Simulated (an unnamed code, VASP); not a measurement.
**In3H in VASP and in the unnamed code**

Contents of INCAR:

```
  PREC = Accurate
  ENCUT = 500
  EDIFF = 1E-6
  ISMEAR = -1
  SIGMA = 0.1
  LREAL = F
  LASPH = T
  NELM = 120
  ALGO = Normal
  ISIF = 2
  LWAVE = F
  LCHARG = F
  GGA = PE
  NBANDS = 28
  ISYM = 0
  GGA_COMPAT = F
```

Contents of KPOINTS:

```
Automatic mesh
0
Gamma
  4 4 4
```

POSCAR

```
In3H
1.0
    4.3451760000      0.0000000000      0.0000000000
    0.0000000000      4.3451760000      0.0000000000
    0.0000000000      0.0000000000      4.3451760000
In H
3 1
Direct
    0.0000000000      0.5000000000      0.5000000000
    0.5000000000      0.0000000000      0.5000000000
    0.5000000000      0.5000000000      0.0000000000
    0.0000000000      0.0000000000      0.0000000000
```

Input for the unnamed code:

```yaml
crystal:
  lattice:
    - [4.345176, 0.0, 0.0]
    - [0.0, 4.345176, 0.0]
    - [0.0, 0.0, 4.345176]
  atoms:
    - { symbol: In, position: [0.0, 0.5, 0.5] }
    - { symbol: In, position: [0.5, 0.0, 0.5] }
    - { symbol: In, position: [0.5, 0.5, 0.0] }
    - { symbol: H, position: [0.0, 0.0, 0.0] }
  symmetry: { detect: false }
kpoints:
  mp_grid: { grid: [4, 4, 4], shift: [0, 0, 0] }
magnetization:
  spin_polarized: false
scf:
  occupations: { method: fermi_dirac }
  mixing: { algorithm: broyden, beta: 0.3, ndim: 8 }
hamiltonian:
  pseudopotentials: { kind: paw }
  xc: pbe
basis:
  ecutwfc: 420
output:
  forces: true
  stress: true
  eigenvalues: true
```

Alike in both runs: task single point; functional PBE; k mesh 4 × 4 × 4; no spin polarisation.

|  | VASP | unnamed code |
| --- | --- | --- |
| version | VASP 6.6.1 | unnamed code |
| potentials or method | VASP PAW PBE potentials, release 64 (In_d, H) | PAW plane waves |
| plane-wave cutoff (eV) | 500 | 420 |
| occupations | fermi-dirac, width 0.1 eV | fermi-dirac |
| valence electrons in the cell | 40 | 40 |

|  | VASP | unnamed code | unnamed code less VASP |
| --- | --- | --- | --- |
| gap on the k mesh at the Fermi level (eV) | none | none | - |
| pressure (GPa) | 5.5 | 5.5 | +0.01 |

A gap of «none» marks a metal or a gap that the smearing closes.

The k mesh is coarse, so the values compare programs but aren't converged.

Time and hardware:

|  | VASP | unnamed code |
| --- | --- | --- |
| wall time | not given | 4.9 s |
| run on | 1 core | 1 thread |
| processor | Intel Xeon Platinum 8259CL (Skylake/Cascade Lake) | Arm Neoverse V2 |
| launch command | `mpirun -np 1 vasp_std > vasp.out` | `dft run input.yaml --threads 1 --pin off --max-ram 2560MiB --backend cpu --events-out ev --progress --plain --runs-dir out` |

Each time is that of a single run on a shared host, so it is rough. A time includes anything else that the run computed. The unnamed code was a development build. These times show the scale of the cost.
